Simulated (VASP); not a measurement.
# MoSeS (v_hb.b) in VASP: single point with PBEsol+D3(BJ)

Aim: the single point of MoSeS (v_hb.b) with PBEsol+D3(BJ).

Everything below comes from runs of VASP 6.6.1. Logs are shortened: lines on timing, memory, paths and dates and some standing lists are left out, and cuts for length are marked.

**1. The cell of the first run**

The cell holds a slab with vacuum, 3 atoms: a = 3.176 Å, b = 3.176 Å, c = 24.520 Å, α = 90.00°, β = 90.00°, γ = 120.00°.

**2. Single point, PBEsol+D3(BJ)**

The input, INCAR:

```
SYSTEM = MoSeS
PREC = Accurate
ENCUT = 400
EDIFF = 1E-6
ISMEAR = 0
SIGMA = 0.04
LREAL = .False.
LASPH = .True.
NELM = 120
ALGO = Normal
ISIF = 2
LWAVE = .False.
LCHARG = .False.
LDIPOL = .True.
IDIPOL = 3
DIPOL = 0.5 0.5 0.615
GGA = PS
IVDW = 12
NBANDS = 20
GGA_COMPAT = .False.
NELMDL = -8
```

The input, KPOINTS:

```
Automatic mesh
0
Gamma
  12 12 1
  0 0 0
```

The input, POSCAR:

```
MoSeS
1.0
    3.1756095861      0.0000000000      0.0000000000
   -1.5878047931      2.7501585741      0.0000000000
    0.0000000000      0.0000000000     24.5200000000
S Mo Se
1 1 1
Direct
    0.0000000000      0.0000000000      0.5506811740
    0.3333333333      0.6666666667      0.6126350793
    0.0000000000      0.0000000000      0.6822465616
```

Potentials or basis: VASP PAW PBE potentials, release 64 (S, Mo_sv, Se).

On the command line:

```console
> cat potpaw_PBE.64/S/POTCAR potpaw_PBE.64/Mo_sv/POTCAR potpaw_PBE.64/Se/POTCAR > POTCAR
> mpirun -np 1 vasp_std > vasp.out
```

OUTCAR:

```text
SYSTEM = MoSeS
   PREC = Accurate
   ENCUT = 400
   EDIFF = 1E-6
   ISMEAR = 0
   LREAL = .False.
   LASPH = .True.
   NELM = 120
   ISIF = 2
   GGA = PS
   IVDW = 12
   NELMDL = -8
 IVDW          = 12

 ion  position               nearest neighbor table
   1  0.000  0.000  0.551-   2 2.38   2 2.38   2 2.38
   2  0.333  0.667  0.613-   1 2.38   1 2.38   1 2.38   3 2.50   3 2.50   3 2.50
   3  0.000  0.000  0.682-   2 2.50   2 2.50   2 2.50

  LATTYP: Found a hexagonal cell.
 ALAT       =     3.1756095861
 C/A-ratio  =     7.7213521799

  Lattice vectors:

 A1 = (   3.1756095861,   0.0000000000,   0.0000000000)
 A2 = (  -1.5878047931,   2.7501585741,   0.0000000000)
 A3 = (   0.0000000000,   0.0000000000,  24.5200000000)

Analysis of symmetry for initial positions (statically):
=====================================================================
 Subroutine PRICEL returns:
 Original cell was already a primitive cell.

 Routine SETGRP: Setting up the symmetry group for a
 hexagonal supercell.

 Subroutine GETGRP returns: Found  6 space group operations
 (whereof  6 operations were pure point group operations)
 out of a pool of 24 trial point group operations.

The static configuration has the point symmetry C_3v.

Analysis of symmetry for dynamics (positions and initial velocities):
=====================================================================
 Subroutine PRICEL returns:
 Original cell was already a primitive cell.

 Routine SETGRP: Setting up the symmetry group for a
 hexagonal supercell.

 Subroutine GETGRP returns: Found  6 space group operations
 (whereof  6 operations were pure point group operations)
 out of a pool of 24 trial point group operations.

The dynamic configuration has the point symmetry C_3v.

 Subroutine INISYM returns: Found  6 space group operations
 (whereof  6 operations are pure point group operations),
 and found     1 'primitive' translations

----------------------------------------------------------------------------------------

                                     Primitive cell

  volume of cell :     214.1437

  direct lattice vectors                    reciprocal lattice vectors
     3.175609586  0.000000000  0.000000000     0.314900170  0.181807698  0.000000000
    -1.587804793  2.750158574  0.000000000     0.000000000  0.363615396  0.000000000
     0.000000000  0.000000000 24.520000000     0.000000000  0.000000000  0.040783034

  length of vectors
     3.175609586  3.175609586 24.520000000     0.363615396  0.363615396  0.040783034

  position of ions in fractional coordinates (direct lattice)
     0.000000000  0.000000000  0.550681174
[... 82 lines left out ...]
   POTIM  = 0.5000    time-step for ionic-motion
   TEBEG  =    0.0;   TEEND  =   0.0 temperature during run
   PSTRESS=    0.0 pullay stress
   NELECT =      26.0000    total number of electrons
   NUPDOWN=      -1.0000    fix difference up-down
   EMIN   =  10.00;   EMAX   =-10.00  energy-range for DOS
   EFERMI =   0.00;   METHOD = LEGACY
   ISMEAR =     0;   SIGMA  =   0.04  broadening in eV -4-tet -1-fermi 0-gaus
   EFERMI_NEDOS =   21; number of points for ismear=-14 and -15
   IALGO  =     38    algorithm
   IMIX   =      4    mixing-type and parameters
     AMIX     =   0.40;   BMIX     =  1.00
     AMIX_MAG =   1.60;   BMIX_MAG =  1.00
  volume/ion in A,a.u.               =      71.38       481.70
  Fermi-wavevector in a.u.,A,eV,Ry     =   0.810645  1.531897  8.941010  0.657146
  Thomas-Fermi vector in A             =   1.919859
   LORBIT       =      0    0 simple, 1 ext, 2 COOP (PROOUT), +10 PAW based schemes
   GGA     = PS    functional components
   LHFCALC =     F    Hartree Fock is set to
   AEXX    =    0.0000 exact exchange contribution
   IVDW    =    12    specifies the selected vdW correction
   LEPSILON=     F    determine dielectric tensor
   LRPA    =     F    only Hartree local field effects (RPA)
 non-spin polarized calculation
 Gauss-broadening in eV      SIGMA  =   0.04
  energy-cutoff  :      400.00
  volume of cell :      214.14
 maximum number of plane-waves:      3918
 NGX is ok and might be reduce to    24
   NGX = 11   NGY = 11   NGZ = 79

 dipolmoment           0.000000      0.000000      0.000016 electrons x Angstroem

 number of electron      26.0000002 magnetization

 dipolmoment           0.000000      0.000000     -0.034834 electrons x Angstroem

 Free energy of the ion-electron system (eV)
  ---------------------------------------------------
  ext. energy  EPLUGINS =         0.00000000
  ---------------------------------------------------
  free energy    TOTEN  =       -22.47070548 eV

  energy without entropy =      -22.47070548  energy(sigma->0) =      -22.47070548

 E-fermi :  -2.2733     XC(G=0):  -3.2661

 val. band max:       -2.4755165617   @ k =   0.3333   0.3333   0.0000
 cond. band min:      -0.7433910226   @ k =   0.1667   0.1667   0.0000
 fundamental gap:      1.7321255391
 Fermi energy:        -2.2732618636

 k-point     1 :       0.0000    0.0000    0.0000
  band No.  band energies     occupation
      1     -63.0984      2.00000
      2     -37.3391      2.00000
      3     -37.0643      2.00000
      4     -37.0643      2.00000
      5     -16.9431      2.00000
      6     -15.5608      2.00000
[... 426 lines left out ...]
     19       4.7227      0.00000
     20       7.0103      0.00000

------------------------ aborting loop because EDIFF is reached ----------------------------------------

 vacuum level on the upper side and lower side of the slab       (xc-potential included)        -0.360         0.344

 Edisp (eV)   -0.81181

 E8    (eV) :    -0.5436

  FORCE on cell =-STRESS in cart. coord.  units (eV):
  Direction    XX          YY          ZZ          XY          YZ          ZX
  --------------------------------------------------------------------------------------
  -------------------------------------------------------------------------------------
  Total       0.06458     0.06458     0.25372    -0.00000    -0.00000     0.00000
  in kB       0.48319     0.48319     1.89828    -0.00000    -0.00000     0.00000
  external pressure =        0.95 kB  Pullay stress =        0.00 kB

 VOLUME and BASIS-vectors are now :
 -----------------------------------------------------------------------------
  energy-cutoff  :      400.00
  volume of cell :      214.14
      direct lattice vectors                 reciprocal lattice vectors
     3.175609586  0.000000000  0.000000000     0.314900170  0.181807698  0.000000000
    -1.587804793  2.750158574  0.000000000     0.000000000  0.363615396  0.000000000
     0.000000000  0.000000000 24.520000000     0.000000000  0.000000000  0.040783034

 POSITION                                       TOTAL-FORCE (eV/Angst)
 -----------------------------------------------------------------------------------
      0.00000      0.00000     13.50270        -0.000000      0.000000     -0.212302
     -0.00000      1.83344     15.02181        -0.000000     -0.000000      0.183339
      0.00000      0.00000     16.72869         0.000000     -0.000000      0.028962
 -----------------------------------------------------------------------------------
    total drift:                                0.000000     -0.000000     -0.000124

  FREE ENERGIE OF THE ION-ELECTRON SYSTEM (eV)
  ---------------------------------------------------
  free  energy   TOTEN  =       -23.2825168450 eV

  energy  without entropy=      -23.2825168450  energy(sigma->0) =      -23.28251684

 vacuum level on the upper side and lower side of the slab         2.806         3.528
```

It took 3.1 min on 1 thread of Intel Xeon 8259CL, shared host; peak memory 0.3 GiB.

What came out:

* Free energy: -23.2825 eV
* Largest force: 0.212 eV/Å
* Band gap on the k mesh: 1.73 eV, indirect (least direct gap 1.79 eV)
* Dispersion energy per atom: -0.271 eV

Forces on the atoms (eV/Å):
```
S    0.000  0.000 -0.212
Mo   0.000  0.000  0.183
Se   0.000  0.000  0.029
```

Levels at points of the mesh, in eV from the valence-band top:
| k point | band 9 | band 10 | band 11 | band 12 | band 13 | band 14 | band 15 | band 16 | band 17 | band 18 |
| --- | --- | --- | --- | --- | --- | --- | --- | --- | --- | --- |
| (0.00, 0.00, 0.00) | -2.47 | -2.09 | -1.10 | -1.10 | -0.13 | 3.05 | 3.05 | 3.41 | 3.41 | 4.86 |
| (0.50, 0.00, 0.00) | -4.04 | -3.02 | -1.99 | -0.66 | -0.59 | 2.34 | 2.71 | 3.84 | 4.44 | 5.96 |

Caveat: the PAW data sets were made with another functional, which shifts forces and pressure a little.
